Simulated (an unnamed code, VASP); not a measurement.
**One calculation of InC2, two programs**

```
In C
1.0
     5.11202    0.00000    0.00000
     0.00000    5.11202    0.00000
     0.00000    0.00000    5.11202
In C
4 8
Direct
  0.00000 0.00000 0.00000
  0.50000 0.00000 0.50000
  0.50000 0.50000 0.00000
  0.00000 0.50000 0.50000
  0.61901 0.88099 0.11901
  0.88099 0.11901 0.61901
  0.11901 0.61901 0.88099
  0.38099 0.38099 0.38099
  0.61901 0.61901 0.61901
  0.88099 0.38099 0.11901
  0.11901 0.88099 0.38099
  0.38099 0.11901 0.88099
```

Alike in both runs: task single point; functional PBE; k mesh 4 × 4 × 4; occupations gaussian, width 0.1 eV; no spin polarisation.

```csv
,VASP,unnamed code
version,VASP 6.6.1,unnamed code
potentials or method,"VASP PAW PBE potentials, release 64 (In_d, C)","scalar-relativistic, plane waves, PAW"
plane-wave cutoff (eV),520,420
valence electrons in the cell,84,84
```

The unnamed code gave:

* gap on the k mesh at the Fermi level (eV): none
* pressure (GPa): 27.2
* rms of the force components (eV/Å): 1.782

Problem. What did VASP give for the same quantities?

Solution. gap on the k mesh at the Fermi level (eV): none; pressure (GPa): 27.3; rms of the force components (eV/Å): 1.780.

Atom by atom the forces differ by 0.002 eV/Å (rms over components). A gap of «none» marks a metal or a gap that the smearing closes. With one functional, cell and mesh, what is left measures potentials, basis and numerics.

Run times:

|  | VASP | unnamed code |
| --- | --- | --- |
| wall time | not given | 4.1 s |
| run on | 1 core | 1 thread |
| processor | Intel Xeon 6975P-C (Granite Rapids) | Arm Neoverse V2 |
| launch command | `mpirun -np 1 vasp_std > vasp.out` | `dft run input.yaml --threads 1 --pin off --max-ram 2560MiB --backend cpu --events-out ev --progress --plain --runs-dir out` |

Each run was timed once on a shared host, so it is rough. A run may also have computed things that aren't shown. The unnamed code was a development build.
